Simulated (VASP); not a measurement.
# Si (Fd-3m) in VASP: further runs

Runs on Si. Level: PBE. Tasks: vibrations by perturbation theory, elastic constants.

Everything below comes from runs of VASP 6.6.1. Logs are shortened: lines on timing, memory, paths and dates and some standing lists are left out, and cuts for length are marked.

## 1. The cell of the first run

The structure is cubic, space group Fd-3m (No. 227). Conventional cell: a = 5.470 Å, b = 5.470 Å, c = 5.470 Å, α = 90.00°, β = 90.00°, γ = 90.00°. Within 3.1 Å of Si (site symmetry -43m) lie 4 Si at 2.37 Å.

## 2. Vibrations by perturbation theory, PBE

Contents of INCAR:

```
PREC = Accurate
ENCUT = 500
EDIFF = 1E-8
ISMEAR = 0
SIGMA = 0.01
LREAL = F
LASPH = T
NELM = 120
ALGO = Normal
ISIF = 2
LWAVE = F
LCHARG = T
GGA = PE
NBANDS = 11
IBRION = 8
NSW = 1
LEPSILON = T
GGA_COMPAT = F
```

Contents of KPOINTS:

```
Automatic mesh
0
Gamma
  10 10 10
```

Contents of POSCAR:

```
Si
1.0
    0.0000000000      2.7347957593      2.7347957593
    2.7347957593      0.0000000000      2.7347957593
    2.7347957593      2.7347957593      0.0000000000
Si
2
Direct
    0.7500000000      0.7500000000      0.7500000000
    0.5000000000      0.5000000000      0.5000000000
```

Potentials or basis: VASP PAW PBE potentials, release 64 (Si).

Run with:

```
> cat potpaw_PBE.64/Si/POTCAR > POTCAR
> mpirun -np 1 vasp_std > vasp.out
```

OUTCAR:

```text
PREC = Accurate
   ENCUT = 500
   EDIFF = 1E-8
   ISMEAR = 0
   LREAL = F
   LASPH = T
   NELM = 120
   ISIF = 2
   GGA = PE
   IBRION = 8
   NSW = 1
   LEPSILON = T

 ion  position               nearest neighbor table
   1  0.750  0.750  0.750-   2 2.37   2 2.37   2 2.37   2 2.37
   2  0.500  0.500  0.500-   1 2.37   1 2.37   1 2.37   1 2.37

  LATTYP: Found a face centered cubic cell.
 ALAT       =     5.4695915186

  Lattice vectors:

 A1 = (   0.0000000000,   2.7347957593,   2.7347957593)
 A2 = (   2.7347957593,   0.0000000000,   2.7347957593)
 A3 = (   2.7347957593,   2.7347957593,   0.0000000000)

Analysis of symmetry for initial positions (statically):
=====================================================================
 Subroutine PRICEL returns:
 Original cell was already a primitive cell.

 Routine SETGRP: Setting up the symmetry group for a
 face centered cubic supercell.

 Subroutine GETGRP returns: Found 48 space group operations
 (whereof 24 operations were pure point group operations)
 out of a pool of 48 trial point group operations.

The static configuration has the point symmetry T_d .
 The point group associated with its full space group is O_h .

Analysis of symmetry for dynamics (positions and initial velocities):
=====================================================================
 Subroutine PRICEL returns:
 Original cell was already a primitive cell.

 Routine SETGRP: Setting up the symmetry group for a
 face centered cubic supercell.

 Subroutine GETGRP returns: Found 48 space group operations
 (whereof 24 operations were pure point group operations)
 out of a pool of 48 trial point group operations.

The dynamic configuration has the point symmetry T_d .
 The point group associated with its full space group is O_h .

 Subroutine INISYM returns: Found 48 space group operations
 (whereof 24 operations are pure point group operations),
 and found     1 'primitive' translations

[... 560 lines left out ...]
     0.00417  0.00000  0.00000
     0.00000 -0.00119 -8.72249
     0.00000 -8.72249 -0.00119

 MACROSCOPIC STATIC DIELECTRIC TENSOR (including local field effects in DFT)
 ------------------------------------------------------
          13.384266     0.000000     0.000000
           0.000000    13.384266     0.000000
           0.000000     0.000000    13.384266
 ------------------------------------------------------

 PIEZOELECTRIC TENSOR (including local field effects)  for field in x, y, z        (e  Angst)
          XX          YY          ZZ          XY          YZ          ZX
  --------------------------------------------------------------------------------
  x     0.00000     0.00000     0.00000     0.00000    -0.00000     0.00000
  y    -0.00000     0.00000    -0.00000     0.00000    -0.00000     0.00000
  z    -0.00000    -0.00000     0.00000     0.00000     0.00000     0.00000

 PIEZOELECTRIC TENSOR (including local field effects)  for field in x, y, z        (C/m^2)
          XX          YY          ZZ          XY          YZ          ZX
  --------------------------------------------------------------------------------
  x     0.00000     0.00000     0.00000     0.00000    -0.00000     0.00000
  y    -0.00000     0.00000    -0.00000     0.00000    -0.00000     0.00000
  z    -0.00000    -0.00000     0.00000     0.00000     0.00000     0.00000

 BORN EFFECTIVE CHARGES (including local field effects) (in |e|, cummulative output)
 ---------------------------------------------------------------------------------
 ion    1
    1     0.00000    -0.00000    -0.00000
    2     0.00000     0.00000     0.00000
    3     0.00000    -0.00000     0.00000
 ion    2
    1    -0.00000     0.00000     0.00000
    2    -0.00000    -0.00000     0.00000
    3     0.00000     0.00000    -0.00000

 INTERNAL STRAIN TENSOR FOR ION    2 for displacements in x,y,z  (eV/Angst):
          X           Y           Z          XY          YZ          ZX
  --------------------------------------------------------------------------------
  x    -0.00000     0.00000     0.00000     0.00000     8.72249     0.00000
  y    -0.00000     0.00000    -0.00000     0.00000     0.00000     8.72249
  z     0.00000     0.00000    -0.00000     8.72249     0.00000     0.00000

 SECOND DERIVATIVES (NOT SYMMETRIZED)
 ------------------------------------
               1X          1Y          1Z          2X          2Y          2Z
  1X   -13.037908    0.000000    0.000000   13.037908    0.000000    0.000000
  1Y     0.000000  -13.037908    0.000000    0.000000   13.037908    0.000000
  1Z     0.000000    0.000000  -13.037908    0.000000    0.000000   13.037908
  2X    13.037908    0.000000    0.000000  -13.037908    0.000000    0.000000
  2Y     0.000000   13.037908    0.000000    0.000000  -13.037908    0.000000
  2Z     0.000000    0.000000   13.037908    0.000000    0.000000  -13.037908

 Eigenvectors and eigenvalues of the dynamical matrix
 ----------------------------------------------------

   1 f  =   15.063728 THz    94.648195 2PiTHz  502.471882 cm-1    62.298545 meV
             X         Y         Z           dx          dy          dz
      4.102194  4.102194  4.102194     0.000000   -0.707107    0.000000
      2.734796  2.734796  2.734796     0.000000    0.707107    0.000000
[... 21 lines left out ...]
   6 f  =    0.000000 THz     0.000000 2PiTHz    0.000000 cm-1     0.000000 meV
             X         Y         Z           dx          dy          dz
      4.102194  4.102194  4.102194     0.000000    0.000000    0.707107
      2.734796  2.734796  2.734796     0.000000    0.000000    0.707107

--------------------------------------------------------------------------------------------------------

 MACROSCOPIC STATIC DIELECTRIC TENSOR IONIC CONTRIBUTION
 ------------------------------------------------------
           0.000000     0.000000    -0.000000
           0.000000     0.000000    -0.000000
          -0.000000    -0.000000     0.000000
 ------------------------------------------------------

 ELASTIC MODULI CONTR FROM IONIC RELAXATION (kBar)
 Direction    XX          YY          ZZ          XY          YZ          ZX
 --------------------------------------------------------------------------------
 XX          -0.0000      0.0000      0.0000     -0.0000      0.0000      0.0000
 YY           0.0000     -0.0000      0.0000     -0.0000     -0.0000     -0.0000
 ZZ           0.0000      0.0000     -0.0000      0.0000     -0.0000      0.0000
 XY          -0.0000     -0.0000      0.0000   -228.5485      0.0000      0.0000
 YZ           0.0000     -0.0000     -0.0000      0.0000   -228.5485      0.0000
 ZX           0.0000     -0.0000      0.0000      0.0000      0.0000   -228.5485
 --------------------------------------------------------------------------------

 PIEZOELECTRIC TENSOR IONIC CONTR  for field in x, y, z        (C/m^2)
          XX          YY          ZZ          XY          YZ          ZX
  --------------------------------------------------------------------------------
  x     0.00000    -0.00000    -0.00000     0.00000    -0.00000     0.00000
  y     0.00000    -0.00000     0.00000     0.00000    -0.00000    -0.00000
  z    -0.00000    -0.00000     0.00000    -0.00000     0.00000     0.00000
```

OSZICAR:

```text
N       E                     dE             d eps       ncg     rms          rms(c)
DAV:   1     0.903675493974E+01    0.90368E+01   -0.33273E+03  1034   0.581E+02
DAV:   2    -0.104348315781E+02   -0.19472E+02   -0.18688E+02  1451   0.866E+01
DAV:   3    -0.110128532556E+02   -0.57802E+00   -0.57655E+00  1321   0.132E+01
DAV:   4    -0.110170971990E+02   -0.42439E-02   -0.42433E-02  1248   0.142E+00
[... 143 lines left out ...]
RMM:   7    -0.173508314191E-01    0.15147E-05   -0.32315E-07  6317   0.709E-04    0.625E-05
RMM:   8    -0.173509266964E-01   -0.95277E-07   -0.37994E-08  6626   0.965E-05    0.429E-05
RMM:   9    -0.173508507171E-01    0.75979E-07   -0.41255E-08  6432   0.594E-05    0.525E-06
RMM:  10    -0.173508490954E-01    0.16217E-08   -0.33224E-08  6765   0.100E-05    0.580E-06
 Linear response finished
```

stdout:

```text
POSCAR found type information on POSCAR Si
 POSCAR found :  1 types and       2 ions
 scaLAPACK will be used
 LDA part: xc-table for (Slater+PW92), standard interpolation
 POSCAR, INCAR and KPOINTS ok, starting setup
 FFT: planning ... GRIDC
 FFT: planning ... GRID_SOFT
 FFT: planning ... GRID
 WAVECAR not read
 entering main loop
 Linear response reoptimize wavefunctions to high precision
 Linear response G [H, r] |phi>, progress :
  Direction:   1
 Linear response G [H, r] |phi>, progress :
  Direction:   2
 Linear response G [H, r] |phi>, progress :
  Direction:   3
 Linear response to external field (no local field effect), progress :
  Direction:   1
 dielectric tensor                  component  1 :    17.517     9.973     1.789
 Linear response to external field (no local field effect), progress :
  Direction:   2
 dielectric tensor                  component  2 :     9.973    17.734    -2.103
 Linear response to external field (no local field effect), progress :
  Direction:   3
 dielectric tensor                  component  3 :     1.789    -2.103     6.748
 Linear response to external field, progress :
  Direction:   1
 dielectric tensor                  component  1 :    13.384     6.428     1.582
 Linear response to external field, progress :
  Direction:   2
 dielectric tensor                  component  2 :     6.017    13.384    -0.696
 Linear response to external field, progress :
  Direction:   3
 dielectric tensor                  component  3 :     1.088     4.089    13.384
 Linear response DOF=           1
 Linear response progress:
 first order change of Fermi-energy   0.12754E-03
 force on displaced ion       1 direction 1 : -13.038  -0.000  -0.000
 Born effective charge ion    1 direction 1 :  -0.030   0.000   0.000
 Born effective charges drift removed
 Linear response finished
```

Wall time 5.4 min (1 thread of Intel Xeon (Emerald Rapids), shared host); peak memory 0.28 GiB.

What came out:

```yaml
Electronic_dielectric_tensor_diagonal: 13.38
Born_charges_mean_of_the_diagonal: Si +0.00 e
Highest_phonon_frequency_at_Γ: 502 cm⁻¹
```

Phonon frequencies in cm⁻¹ (negative: imaginary):
```csv
q point,frequencies
"(0.000, 0.000, 0.000)",0 0 0 502 502 502
```

Electronic dielectric tensor:
```
13.38  0.00  0.00
 0.00 13.38  0.00
 0.00  0.00 13.38
```

Born effective charge tensors (e):
atom 1, Si
```
0.00 0.00 0.00
0.00 0.00 0.00
0.00 0.00 0.00
```
atom 2, Si
```
0.00 0.00 0.00
0.00 0.00 0.00
0.00 0.00 0.00
```

## 3. Elastic constants, PBE

Contents of INCAR:

```
ALGO = Normal
EDIFF = 1E-8
ENCUT = 500
GGA = PE
GGA_COMPAT = F
IBRION = 6
ISIF = 3
ISMEAR = 0
LASPH = T
LCHARG = F
LREAL = F
LWAVE = F
NELM = 120
NFREE = 2
NSW = 1
POTIM = 0.015
PREC = Accurate
SIGMA = 0.01
```

Contents of KPOINTS:

```
k-points
0
Gamma
  10 10 10
```

POSCAR is that of step 2.

Potentials or basis: VASP PAW PBE potentials, release 64 (Si).

Run with:

```
> cat potpaw_PBE.64/Si/POTCAR > POTCAR
> mpirun -np 1 vasp_std > vasp.out
```

It took 11 min on 1 thread of Intel Xeon 8481C, shared host; peak memory 0.26 GiB.

The run converged. Its results:

- Elastic constants C11, C12, C44: 153, 57, 75 GPa
- Voigt bulk modulus: 89 GPa
- Highest phonon frequency at Γ: 502 cm⁻¹

Phonon frequencies in cm⁻¹ (negative: imaginary):
```tsv
q point	frequencies
(0.000, 0.000, 0.000)	0 0 0 502 502 502
```

Elastic tensor in Voigt notation (GPa, in the Cartesian axes of the cell as first typed):
```
153  57  57   0   0   0
 57 153  57   0   0   0
 57  57 153   0   0   0
  0   0   0  75   0   0
  0   0   0   0  75   0
  0   0   0   0   0  75
```

Clamped-ion elastic tensor (GPa):
```
153  57  57   0   0   0
 57 153  57   0   0   0
 57  57 153   0   0   0
  0   0   0  99   0   0
  0   0   0   0  99   0
  0   0   0   0   0  99
```
